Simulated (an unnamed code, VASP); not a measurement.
**BeTe in VASP and in the unnamed code**

File INCAR:

```
ALGO = Normal ; EDIFF = 1E-6
EDIFFG = -0.04 ; ENCUT = 600
GGA = PE ; IBRION = 2
ISIF = 3 ; ISMEAR = 0
LASPH = T ; LCHARG = F
LREAL = F ; LWAVE = F
NELM = 100 ; NSW = 90
PREC = Accurate ; SIGMA = 0.1
```

KPOINTS

```
k-points
0
Gamma
  4 4 6
```

Contents of POSCAR:

```
BeTe
1.0
    6.3890996900      0.0000000000      0.0000000000
    0.0000000000      6.3890996900      0.0000000000
    0.0000000000      0.0000000000      3.4878910400
Be Te
4 4
Direct
    0.6692432600      0.6692432600      0.5000000000
    0.1692432600      0.8307567400      0.2500000000
    0.3307567400      0.3307567400      0.0000000000
    0.8307567400      0.1692432600      0.7500000000
    0.8307567400      0.8307567400      0.0000000000
    0.3307567400      0.6692432600      0.7500000000
    0.1692432600      0.1692432600      0.5000000000
    0.6692432600      0.3307567400      0.2500000000
```

Input for the unnamed code:

```yaml
crystal:
  lattice:
    - [6.38909969, 0.0, 0.0]
    - [0.0, 6.38909969, 0.0]
    - [0.0, 0.0, 3.48789104]
  atoms:
    - { symbol: Be, position: [0.66924326, 0.66924326, 0.5] }
    - { symbol: Be, position: [0.16924326, 0.83075674, 0.25] }
    - { symbol: Be, position: [0.33075674, 0.33075674, 0.0] }
    - { symbol: Be, position: [0.83075674, 0.16924326, 0.75] }
    - { symbol: Te, position: [0.83075674, 0.83075674, 0.0] }
    - { symbol: Te, position: [0.33075674, 0.66924326, 0.75] }
    - { symbol: Te, position: [0.16924326, 0.16924326, 0.5] }
    - { symbol: Te, position: [0.66924326, 0.33075674, 0.25] }
basis:
  ecutwfc: 420
kpoints:
  mp_grid: { grid: [4, 4, 6] }
hamiltonian:
  xc: pbe
scf:
  occupations: { method: gaussian, width: 0.1 }
  lower_state_search: "off"
output:
  forces: true
  stress: true
  eigenvalues: true
relax:
  adjacent_minimum: "off"
  f_tol: 0.04
  max_steps: 70
  cell: { stress_tol: 0.4 }
```

Alike in both runs: task relaxation of cell and atoms; functional PBE; k mesh 4 × 4 × 6; occupations gaussian, width 0.1 eV; no spin polarisation.

|  | VASP | unnamed code |
| --- | --- | --- |
| version | VASP 6.6.1 | unnamed code |
| potentials or method | VASP PAW PBE potentials, release 64 (Be, Te), cutoff 600 eV | scalar-relativistic, plane waves, PAW |
| valence electrons in the cell | 32 | 72 |

The unnamed code gave:

```
gap on the k mesh at the Fermi level, each at its own relaxed structure (eV) : 1.32
relaxed volume (Å³/atom)                                                     : 22.70
relaxed length of the cell vector where the two differ most in proportion (Å)              : 6.864
```

Which values does VASP return?

gap on the k mesh at the Fermi level, each at its own relaxed structure (eV): 1.30; relaxed volume (Å³/atom): 22.82; relaxed length of the cell vector where the two differ most in proportion (Å): 6.884.

VASP's potentials hold 32 valence electrons a cell and the unnamed code's 72, so a difference there can come from the potentials and not from the codes.

Spin-orbit coupling is off throughout. Noted on VASP's run: the volume moved by over 15 %.

Time and hardware:

|  | VASP | unnamed code |
| --- | --- | --- |
| wall time | not given | 45 s |
| run on | 1 core | 1 thread |
| processor | Intel Xeon Platinum 8488C (Sapphire Rapids) | Intel Xeon 6975P-C (Granite Rapids) |
| launch command | `mpirun -np 1 vasp_std > vasp.out` | `dft run input.yaml --threads 1 --pin off --max-ram 2560MiB --backend cpu --events-out ev --progress --plain --runs-dir out` |

Each time is that of a single run on a host shared with other jobs, which can slow it. The unnamed code's time covers its whole relaxation, of 6 steps. The unnamed code was a development build.
